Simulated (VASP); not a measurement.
# BaTiO3 (P4mm) in VASP: single point with HSE06

Aim: the single point of BaTiO3 with HSE06.

Everything below comes from runs of VASP 6.6.1. Logs are shortened: lines on timing, memory, paths and dates and some standing lists are left out, and cuts for length are marked.

## 1. The cell of the first run

Symmetry: P4mm, No. 99, tetragonal system. Conventional cell: a = 3.972 Å, b = 3.972 Å, c = 4.112 Å, α = 90.00°, β = 90.00°, γ = 90.00°. Within 3.7 Å of Ba (site symmetry 4mm) lie 12 O at 2.79 to 2.92 Å and 8 Ti at 3.44 to 3.53 Å. Within 2.4 Å of Ti (site symmetry 4mm) lie 6 O at 1.82 to 2.29 Å. Within 2.4 Å of O (site symmetry 4mm) lie 2 Ti at 1.82 to 2.29 Å. Within 2.6 Å of O (site symmetry 2mm) lie 2 Ti at 1.99 Å.

## 2. Single point, HSE06

File POSCAR:

```
BaTiO3
1.0
    3.9723652526      0.0000000000      0.0000000000
    0.0000000000      3.9723652526      0.0000000000
    0.0000000000      0.0000000000      4.1122285626
Ba Ti O
1 1 3
Direct
    0.0000000000      0.0000000000     -0.0043576161
    0.5000000000      0.5000000000      0.4775258081
    0.5000000000      0.5000000000      0.0345450385
    0.5000000000      0.0000000000      0.5176433848
    0.0000000000      0.5000000000      0.5176433848
```

File INCAR.step1:

```
SYSTEM = BaTiO3
PREC = Accurate
ENCUT = 520
EDIFF = 1E-5
ISMEAR = 0
SIGMA = 0.01
LREAL = .FALSE.
LASPH = .TRUE.
NELM = 60
ALGO = Normal
ISIF = 2
LWAVE = .TRUE.
LCHARG = .FALSE.
GGA = PE
NBANDS = 28
KPAR = 2
```

File INCAR.step2:

```
SYSTEM = BaTiO3
PREC = Accurate
ENCUT = 520
EDIFF = 1E-6
ISMEAR = 0
SIGMA = 0.01
LREAL = .FALSE.
LASPH = .TRUE.
NELM = 60
ALGO = Normal
ISIF = 2
LWAVE = .FALSE.
LCHARG = .FALSE.
GGA = PE
LHFCALC = .TRUE.
HFSCREEN = 0.2079
PRECFOCK = Fast
ISTART = 1
NBANDS = 28
KPAR = 2
```

File KPOINTS:

```
Automatic mesh
0
G
  4 4 4
  0 0 0
```

Potentials or basis: VASP PAW PBE potentials, release 64 (Ba_sv, Ti_sv, O).

On the command line:

```
$ cat potpaw_PBE.64/Ba_sv/POTCAR potpaw_PBE.64/Ti_sv/POTCAR potpaw_PBE.64/O/POTCAR > POTCAR
$ cp INCAR.step1 INCAR
$ mpirun -np 2 vasp_std > vasp.out
$ cp INCAR.step2 INCAR
$ mpirun -np 2 vasp_std > vasp.out
```

OUTCAR:

```text
SYSTEM = BaTiO3
   PREC = Accurate
   ENCUT = 520
   EDIFF = 1E-6
   ISMEAR = 0
   LREAL = .FALSE.
   LASPH = .TRUE.
   NELM = 60
   ISIF = 2
   GGA = PE
   LHFCALC = .TRUE.
   HFSCREEN = 0.2079
   PRECFOCK = Fast
   ISTART = 1

 ion  position               nearest neighbor table
   1  0.000  0.000  0.996-   4 2.79   5 2.79   5 2.79   4 2.79   3 2.81   3 2.81   3 2.81   3 2.81
                             4 2.92   5 2.92   5 2.92   4 2.92   2 3.44   2 3.44   2 3.44   2 3.44
   2  0.500  0.500  0.478-   3 1.82   4 1.99   5 1.99   4 1.99   5 1.99   3 2.29   1 3.44   1 3.44
                             1 3.44   1 3.44   1 3.53   1 3.53   1 3.53   1 3.53
   3  0.500  0.500  0.035-   2 1.82   2 2.29   1 2.81   1 2.81   1 2.81   1 2.81
   4  0.500  0.000  0.518-   2 1.99   2 1.99   1 2.79   1 2.79   1 2.92   1 2.92
   5  0.000  0.500  0.518-   2 1.99   2 1.99   1 2.79   1 2.79   1 2.92   1 2.92

  LATTYP: Found a simple tetragonal cell.
 ALAT       =     3.9723652526
 C/A-ratio  =     1.0352090760

  Lattice vectors:

 A1 = (   3.9723652526,   0.0000000000,   0.0000000000)
 A2 = (   0.0000000000,   3.9723652526,   0.0000000000)
 A3 = (   0.0000000000,   0.0000000000,   4.1122285626)

Analysis of symmetry for initial positions (statically):
=====================================================================
 Subroutine PRICEL returns:
 Original cell was already a primitive cell.

 Routine SETGRP: Setting up the symmetry group for a
 simple tetragonal supercell.

 Subroutine GETGRP returns: Found  8 space group operations
 (whereof  8 operations were pure point group operations)
 out of a pool of 16 trial point group operations.

The static configuration has the point symmetry C_4v.

Analysis of symmetry for dynamics (positions and initial velocities):
=====================================================================
 Subroutine PRICEL returns:
 Original cell was already a primitive cell.

 Routine SETGRP: Setting up the symmetry group for a
 simple tetragonal supercell.

 Subroutine GETGRP returns: Found  8 space group operations
 (whereof  8 operations were pure point group operations)
 out of a pool of 16 trial point group operations.

The dynamic configuration has the point symmetry C_4v.

 Subroutine INISYM returns: Found  8 space group operations
 (whereof  8 operations are pure point group operations),
 and found     1 'primitive' translations

----------------------------------------------------------------------------------------

                                     Primitive cell

  volume of cell :      64.8897

  direct lattice vectors                    reciprocal lattice vectors
     3.972365253  0.000000000  0.000000000     0.251739187  0.000000000  0.000000000
     0.000000000  3.972365253  0.000000000     0.000000000  0.251739187  0.000000000
     0.000000000  0.000000000  4.112228563     0.000000000  0.000000000  0.243177145

  length of vectors
     3.972365253  3.972365253  4.112228563     0.251739187  0.251739187  0.243177145

  position of ions in fractional coordinates (direct lattice)
     0.000000000  0.000000000  0.995642384
     0.500000000  0.500000000  0.477525808
     0.500000000  0.500000000  0.034545038
     0.500000000  0.000000000  0.517643385
     0.000000000  0.500000000  0.517643385

  ion indices of the primitive-cell ions
   primitive index   ion index
                 1           1
                 2           2
                 3           3
                 4           4
                 5           5

----------------------------------------------------------------------------------------

 KPOINTS: Automatic mesh

Automatic generation of k-mesh.
 Grid dimensions read from file:
 generate k-points for:    4    4    4

 Generating k-lattice:

  Cartesian coordinates                     Fractional coordinates (reciprocal lattice)
     0.062934797  0.000000000  0.000000000     0.250000000  0.000000000  0.000000000
     0.000000000  0.062934797  0.000000000     0.000000000  0.250000000  0.000000000
     0.000000000  0.000000000  0.060794286     0.000000000  0.000000000  0.250000000

  Length of vectors
     0.062934797  0.062934797  0.060794286

  Shift w.r.t. Gamma in fractional coordinates (k-lattice)
     0.000000000  0.000000000  0.000000000

 Subroutine IBZKPT returns following result:
 ===========================================

 Found     18 irreducible k-points:

 Following reciprocal coordinates:
            Coordinates               Weight
  0.000000  0.000000  0.000000      1.000000
  0.250000  0.000000  0.000000      4.000000
  0.500000  0.000000  0.000000      2.000000
  0.250000  0.250000  0.000000      4.000000
  0.500000  0.250000  0.000000      4.000000
  0.500000  0.500000  0.000000      1.000000
[... 10 lines left out ...]
  0.500000  0.250000  0.500000      4.000000
  0.500000  0.500000  0.500000      1.000000
   k-points           NKPTS =     18   k-points in BZ     NKDIM =     64   number of bands    NBANDS=     28
   number of dos      NEDOS =    301   number of ions     NIONS =      5
   total plane-waves  NPLWV =  28800
   dimension x,y,z NGX =    30 NGY =   30 NGZ =   32
   dimension x,y,z NGXF=    60 NGYF=   60 NGZF=   64
   ions per type =               1   1   3
   NGX,Y,Z   is equivalent  to a cutoff of  12.56, 12.56, 12.94 a.u.
   NGXF,Y,Z  is equivalent  to a cutoff of  25.11, 25.11, 25.87 a.u.
 SYSTEM =  BaTiO3
   PREC   = accura    normal or accurate (medium, high low for compatibility)
   ISTART =      1    job   : 0-new  1-cont  2-samecut
   ICHARG =      0    charge: 1-file 2-atom 10-const
   ISPIN  =      1    spin polarized calculation?
   LNONCOLLINEAR =      F non collinear calculations
   LSORBIT =      F    spin-orbit coupling
   LASPH  =      T    aspherical Exc in radial PAW
   ENCUT  =  520.0 eV  38.22 Ry    6.18 a.u.   7.39  7.39  7.65*2*pi/ulx,y,z
   NELM   =     60;   NELMIN=  2; NELMDL=  0     # of ELM steps
   EDIFF  = 0.1E-05   stopping-criterion for ELM
   LREAL  =      F    real-space projection
   EDIFFG = 0.1E-04   stopping-criterion for IOM
   NSW    =      0    number of steps for IOM
   IBRION =     -1    ionic relax: 0-MD 1-quasi-New 2-CG
   NFREE  =      0    steps in history (QN), initial steepest desc. (CG)
   ISIF   =      2    stress and relaxation
   ISYM   =      3    0-nonsym 1-usesym 2-fastsym
   POTIM  = 0.5000    time-step for ionic-motion
   TEBEG  =    0.0;   TEEND  =   0.0 temperature during run
   PSTRESS=    0.0 pullay stress
   NELECT =      40.0000    total number of electrons
   NUPDOWN=      -1.0000    fix difference up-down
   EMIN   =  10.00;   EMAX   =-10.00  energy-range for DOS
   EFERMI =   0.00;   METHOD = LEGACY
   ISMEAR =     0;   SIGMA  =   0.01  broadening in eV -4-tet -1-fermi 0-gaus
   EFERMI_NEDOS =   21; number of points for ismear=-14 and -15
   IALGO  =     38    algorithm
   IMIX   =      1    mixing-type and parameters
     AMIX     =   0.40;   BMIX     =  1.00
     AMIX_MAG =   1.60;   BMIX_MAG =  1.00
  volume/ion in A,a.u.               =      12.98        87.58
  Fermi-wavevector in a.u.,A,eV,Ry     =   1.393273  2.632905 26.411770  1.941210
  Thomas-Fermi vector in A             =   2.516935
   LORBIT       =      0    0 simple, 1 ext, 2 COOP (PROOUT), +10 PAW based schemes
   GGA     = PE    functional components
   LHFCALC =     T    Hartree Fock is set to
   PRECFOCK=fast      Normal, Fast or Accurate (Low or Medium for compatibility)
   ENCUT4O =  -1.0   cutoff for four orbital integrals eV
   NKREDX  =     1    reduce k-point grid by
   NKREDY  =     1    reduce k-point grid by
   NKREDZ  =     1    reduce k-point grid by
   AEXX    =    0.2500 exact exchange contribution
   HFSCREEN=    0.2079 screening length (either q_TF or 0.3 A-1)
   HFSCREENC=   0.2079 screening length for correlation (either q_TF or 0.3 A-1)
   ENCUTFOCK=  -1.0 apply spherical cutoff to Coloumb kernel
   IVDW    =     0    specifies the selected vdW correction
   LEPSILON=     F    determine dielectric tensor
   LRPA    =     F    only Hartree local field effects (RPA)
 non-spin polarized calculation
 Gauss-broadening in eV      SIGMA  =   0.01
  energy-cutoff  :      520.00
  volume of cell :       64.89
 maximum number of plane-waves:      1767
 NGX is ok and might be reduce to    30

 number of electron      39.9999984 magnetization

 Free energy of the ion-electron system (eV)
  ---------------------------------------------------
  ext. energy  EPLUGINS =         0.00000000
  ---------------------------------------------------
  free energy    TOTEN  =       -48.44020200 eV

  energy without entropy =      -48.44020200  energy(sigma->0) =      -48.44020200

 E-fermi :   2.9234     XC(G=0):  -9.1903

 val. band max:        2.8690509871   @ k =   0.5000   0.5000   0.5000
 cond. band min:       6.1197891867   @ k =   0.0000   0.0000   0.0000
 fundamental gap:      3.2507381995
 Fermi energy:         2.9234087748

 k-point     1 :       0.0000    0.0000    0.0000
  band No.  band energies     occupation
      1     -58.0705      2.00000
      2     -32.7325      2.00000
      3     -32.6149      2.00000
      4     -32.6149      2.00000
      5     -23.5055      2.00000
      6     -15.7782      2.00000
[... 20 lines left out ...]
     27       9.4786      0.00000
     28      11.5303      0.00000

 k-point     2 :       0.2500    0.0000    0.0000
  band No.  band energies     occupation
      1     -58.0699      2.00000
      2     -32.7308      2.00000
      3     -32.6439      2.00000
      4     -32.6130      2.00000
      5     -23.4340      2.00000
      6     -15.8495      2.00000
[... 20 lines left out ...]
     27      10.5835      0.00000
     28      12.7040      0.00000

 k-point     3 :       0.5000    0.0000    0.0000
  band No.  band energies     occupation
      1     -58.0694      2.00000
      2     -32.7291      2.00000
      3     -32.6727      2.00000
      4     -32.6110      2.00000
      5     -23.3600      2.00000
      6     -16.0057      2.00000
[... 430 lines left out ...]
      3     -32.6671      2.00000
      4     -32.6369      2.00000
      5     -23.2536      2.00000
      6     -15.1224      2.00000
[... 20 lines left out ...]
     27      12.3504      0.00000
     28      12.9020      0.00000

 k-point    18 :       0.5000    0.5000    0.5000
  band No.  band energies     occupation
      1     -58.0679      2.00000
      2     -32.7615      2.00000
      3     -32.6650      2.00000
      4     -32.6650      2.00000
      5     -23.2132      2.00000
      6     -15.0370      2.00000
[... 20 lines left out ...]
     27      12.3841      0.00000
     28      12.4892      0.00000

------------------------ aborting loop because EDIFF is reached ----------------------------------------

  FORCE on cell =-STRESS in cart. coord.  units (eV):
  Direction    XX          YY          ZZ          XY          YZ          ZX
  --------------------------------------------------------------------------------------
  -------------------------------------------------------------------------------------
  Total       -0.1976865     -0.1976865     -0.2085835      0.0000000      0.0000000      0.0000000
  in kB       -4.8810355     -4.8810355     -5.1500920      0.0000000      0.0000000      0.0000000
  external PRESSURE =      -4.9707210 kB  Pullay stress =       0.0000000 kB

 VOLUME and BASIS-vectors are now :
 -----------------------------------------------------------------------------
  energy-cutoff  :      520.00
  volume of cell :       64.89
      direct lattice vectors                 reciprocal lattice vectors
     3.972365253  0.000000000  0.000000000     0.251739187  0.000000000  0.000000000
     0.000000000  3.972365253  0.000000000     0.000000000  0.251739187  0.000000000
     0.000000000  0.000000000  4.112228563     0.000000000  0.000000000  0.243177145

 POSITION                                       TOTAL-FORCE (eV/Angst)
 -----------------------------------------------------------------------------------
      0.00000      0.00000      4.09431        -0.000000      0.000000      0.007687
      1.98618      1.98618      1.96370        -0.000000      0.000000     -0.211344
      1.98618      1.98618      0.14206         0.000000      0.000000      0.243513
      1.98618      0.00000      2.12867        -0.000000     -0.000000     -0.019928
      0.00000      1.98618      2.12867        -0.000000      0.000000     -0.019928
 -----------------------------------------------------------------------------------
    total drift:                                0.000000     -0.000000     -0.001469

  FREE ENERGIE OF THE ION-ELECTRON SYSTEM (eV)
  ---------------------------------------------------
  free  energy   TOTEN  =       -48.4402020030 eV

  energy  without entropy=      -48.4402020030  energy(sigma->0) =      -48.44020200
```

Wall time 19 min (2 MPI ranks of Intel Xeon Platinum 8488C (Sapphire Rapids), shared host); peak memory 0.3 GiB.

What came out:

```yaml
Free_energy: -48.4402 eV
Pressure: -0.5 GPa
Largest_force: 0.244 eV/Å
Band_gap_on_the_k_mesh: 3.25 eV (least direct gap 3.73 eV)
```

Forces in eV/Å, atoms in the order of the input:
```
Ba   0.000  0.000  0.008
Ti   0.000  0.000 -0.211
O    0.000  0.000  0.244
O    0.000  0.000 -0.020
O    0.000  0.000 -0.020
```

Levels at points of the mesh, in eV from the valence-band top:
```
           k point  band 17  band 18  band 19  band 20  band 21  band 22  band 23  band 24
(0.00, 0.00, 0.00)    -1.37    -0.73    -0.48    -0.48     3.25     3.75     3.75     5.51
(0.50, 0.00, 0.00)    -2.05    -1.80    -1.46    -1.26     3.87     5.13     5.21     5.57
(0.50, 0.50, 0.00)    -2.16    -1.17    -1.17    -0.07     5.25     5.25     5.72     5.84
(0.00, 0.00, 0.50)    -2.21    -2.10    -0.77    -0.77     3.41     5.13     5.13     5.50
(0.50, 0.00, 0.50)    -2.01    -1.14    -1.09    -0.42     5.15     5.18     5.54     6.40
(0.50, 0.50, 0.50)    -2.71    -0.34    -0.34     0.00     5.81     5.81     5.93     7.81
```

Caveat: the PAW data sets were made with another functional, which shifts forces and pressure a little; spin-orbit coupling is left out, which moves the levels of the heavy elements.
